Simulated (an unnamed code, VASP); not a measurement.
Mg2NCl in VASP and in the unnamed code

```
CELL_PARAMETERS angstrom
1.65967 0.95821 6.00766
-1.65967 0.95821 6.00766
0.00000 -1.91642 6.00766
ATOMIC_POSITIONS crystal
Mg 0.22279 0.22279 0.22279
Mg 0.77721 0.77721 0.77721
N 0.50000 0.50000 0.50000
Cl 0.00000 0.00000 0.00000
```

Alike in both runs: functional PBE; k mesh 12 × 12 × 12; occupations gaussian, width 0.02 eV; no spin polarisation.

The unnamed code relaxed the structure, and its values are those at the end. VASP's run is a single point on that final structure, the one shown.

|  | VASP | unnamed code |
| --- | --- | --- |
| version | VASP 6.6.1 | unnamed code |
| potentials or method | VASP PAW PBE potentials, release 64 (Mg, N, Cl) | scalar-relativistic, plane waves, PAW |
| plane-wave cutoff (eV) | 520 | 420 |
| valence electrons in the cell | 16 | 32 |

The unnamed code gave:

* gap on the k mesh at the Fermi level (eV): 2.24
* least direct gap on the mesh (eV): 2.24
* pressure (GPa): 0.0
* rms of the force components (eV/Å): 0.001

Estimate VASP's values.

gap on the k mesh at the Fermi level (eV): 2.20; least direct gap on the mesh (eV): 2.20; pressure (GPa): -0.4; rms of the force components (eV/Å): 0.022.

The functional is the same, so the differences come from potentials, cutoffs and numerics. VASP's potentials hold 16 valence electrons a cell and the unnamed code's 32, so a difference there can come from the potentials and not from the codes.

Run times:

- unnamed code: 21 s of wall time on 4 threads of an AMD EPYC 7R43 (Zen 3), started by `dft run input.yaml --threads 4 --pin off --max-ram 9216MiB --backend cpu --events-out ev --progress --plain --runs-dir out`.

Each time is that of a single run on a shared host, so it is rough. The unnamed code's time covers its whole relaxation, of 4 steps. The unnamed code was a development build. These times show the scale of the cost.
